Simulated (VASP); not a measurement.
Wanted: the native input for a VASP 6.6.1 run.

| Quantity | Value |
| --- | --- |
| Task | electric field gradients |
| Functional | PBE |
| Potentials or basis | VASP PAW PBE potentials, release 64 (Fe, Pt) |
| Cutoff | 520 eV |
| k mesh | 12 × 12 × 9 |
| Occupations | fermi-dirac, width 0.05 eV |
| Spin | collinear spin, ferromagnetic start |
| Starting moments | [3.0, 0.0] μB |
| Dipole correction | no |
| Further INCAR settings | ALGO = Normal; EDIFF = 1e-08; NBANDS = 20 |

The structure of FePt lies in POSCAR:

```
FePt
1.0
    2.6665670799      0.0000000000      0.0000000000
    0.0000000000      2.6665670799      0.0000000000
    0.0000000000      0.0000000000      3.6251111246
Fe Pt
1 1
Direct
    0.5000000000      0.5000000000      0.5000000000
    0.0000000000      0.0000000000      0.0000000000
```

These files were run (other wordings do the same):

INCAR

```
ALGO     = Normal         # electronic algorithm
EDIFF    = 1E-8           # SCF threshold, eV
ENCUT    = 520            # plane-wave cutoff, eV
GGA      = PE             # functional
ISIF     = 2              # what is computed and relaxed
ISMEAR   = -1             # smearing method
ISPIN    = 2              # spin polarisation
LASPH    = True           # aspherical terms in the spheres
LCHARG   = False          # write CHGCAR
LEFG     = True         
LMAXMIX  = 4              # l up to which the mixer works
LORBIT   = 11             # projections on sites
LREAL    = False          # projectors in reciprocal space
LWAVE    = False          # write WAVECAR
MAGMOM   = 3 0            # initial moments
NBANDS   = 20             # bands
NELM     = 150            # most SCF steps
PREC     = Accurate       # precision mode
SIGMA    = 0.05           # smearing width, eV
```

KPOINTS

```
k-points
0
Gamma
  12 12 9
```

Potentials or basis: VASP PAW PBE potentials, release 64 (Fe, Pt).

Command:

```sh
$ cat potpaw_PBE.64/Fe/POTCAR potpaw_PBE.64/Pt/POTCAR > POTCAR
$ mpirun -np 1 vasp_std > vasp.out
```

Results of the run:

```
Pressure                                              : 20.7 GPa
Net moment                                            : 3.17 μB per cell
Site moments                                          : Fe +2.81; Pt +0.33 μB
Largest electric field gradient by atom               : Fe +15.6; Pt +63.7 V/Å²
Valence electrons inside the program's atomic spheres : Fe 7.14; Pt 9.61
```

Caveat: the cell stands under pressure; without QUAD_EFG the Cq values of the log hold for a quadrupole moment of 1 mb, not for the nuclei.

Wall time 110 s on 1 thread of Intel Xeon 8481C, with other jobs on the host, peak memory 0.23 GiB.
